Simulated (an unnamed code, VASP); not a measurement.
Given: the input of a run of the unnamed code on Fe2Ge.

The input input.yaml:

```yaml
crystal:
  lattice:
    - [4.2139253481, 0.0, 0.0]
    - [-2.1069626741, 3.6493664012, 0.0]
    - [0.0, 0.0, 5.1069877635]
  atoms:
    - { symbol: Ge, position: [0.3333333333, 0.6666666667, 0.75] }
    - { symbol: Ge, position: [0.6666666667, 0.3333333333, 0.25] }
    - { symbol: Fe, position: [0.3333333333, 0.6666666667, 0.25], spin: 3.0 }
    - { symbol: Fe, position: [0.6666666667, 0.3333333333, 0.75], spin: 3.0 }
    - { symbol: Fe, position: [0.0, 0.0, 0.5], spin: 3.0 }
    - { symbol: Fe, position: [0.0, 0.0, 0.0], spin: 3.0 }
kpoints:
  mp_grid: { grid: [8, 8, 6] }
scf:
  occupations: { method: fermi_dirac, width: 0.05 }
hamiltonian:
  xc: pbesol
  pseudopotentials: { kind: all_electron, lapw: { basis_error: 0.001 } }
magnetization:
  spin_polarized: true
output:
  forces: true
  stress: true
  eigenvalues: true
```

Potentials or basis: all-electron LAPW, scalar-relativistic.

Launch:

```console
$ dft run input.yaml --threads 4 --pin off --max-ram 14336MiB --backend cpu --events-out ev --progress --plain --runs-dir out
```

Problem. Set up the same calculation for VASP 6.6.1. Potentials there: VASP PAW PBE potentials, release 64 (Ge_d, Fe).

Solution. As run (the cutoff follows the program's own potentials):

The input INCAR:

```
PREC = Accurate
ENCUT = 520
EDIFF = 1E-7
ISMEAR = -1
SIGMA = 0.05
LREAL = False
LASPH = True
NELM = 150
ALGO = Normal
ISIF = 2
LWAVE = False
LCHARG = False
ISPIN = 2
MAGMOM = 0 0 3 3 3 3
LORBIT = 11
LMAXMIX = 4
GGA = PS
NBANDS = 43
```

KPOINTS

```
Automatic mesh
0
Gamma
  8 8 6
```

File POSCAR:

```
Fe2Ge
1.0
    4.2139253481      0.0000000000      0.0000000000
   -2.1069626741      3.6493664012      0.0000000000
    0.0000000000      0.0000000000      5.1069877635
Ge Fe
2 4
Direct
    0.3333333333      0.6666666667      0.7500000000
    0.6666666667      0.3333333333      0.2500000000
    0.3333333333      0.6666666667      0.2500000000
    0.6666666667      0.3333333333      0.7500000000
    0.0000000000      0.0000000000      0.5000000000
    0.0000000000      0.0000000000      0.0000000000
```

Potentials or basis: VASP PAW PBE potentials, release 64 (Ge_d, Fe).

Launch:

```console
$ cat potpaw_PBE.64/Ge_d/POTCAR potpaw_PBE.64/Fe/POTCAR > POTCAR
$ mpirun -np 1 vasp_std > vasp.out
```

Both were run:

|  | VASP | unnamed code | unnamed code less VASP |
| --- | --- | --- | --- |
| gap on the k mesh at the Fermi level (eV) | none | none | - |
| pressure (GPa) | -15.1 | -15.3 | -0.14 |
| traceless stress, the component that is largest in VASP (GPa) | 0.06 | 0.12 | +0.057 |
| net moment per atom (μB) | 1.41 | 1.41 | +0.003 |
| size of the moment on the site where the two differ most (μB) | 2.52 | 2.55 | +0.033 |

VASP's potentials were made for PBE, not for PBEsol. Site moments also hang on the region over which each program counts them. A gap of «none» marks a metal or a gap that the smearing closes. The unnamed code ran all-electron here, and VASP with PAW potentials.

Time and hardware:

- unnamed code: 54 s of wall time on 4 threads of an Arm Neoverse V2, started by `dft run input.yaml --threads 4 --pin off --max-ram 14336MiB --backend cpu --events-out ev --progress --plain --runs-dir out`.

Each time is that of a single run on a shared host, so it is rough. A run may also have computed things that aren't shown. The unnamed code was a development build. These times show the scale of the cost.
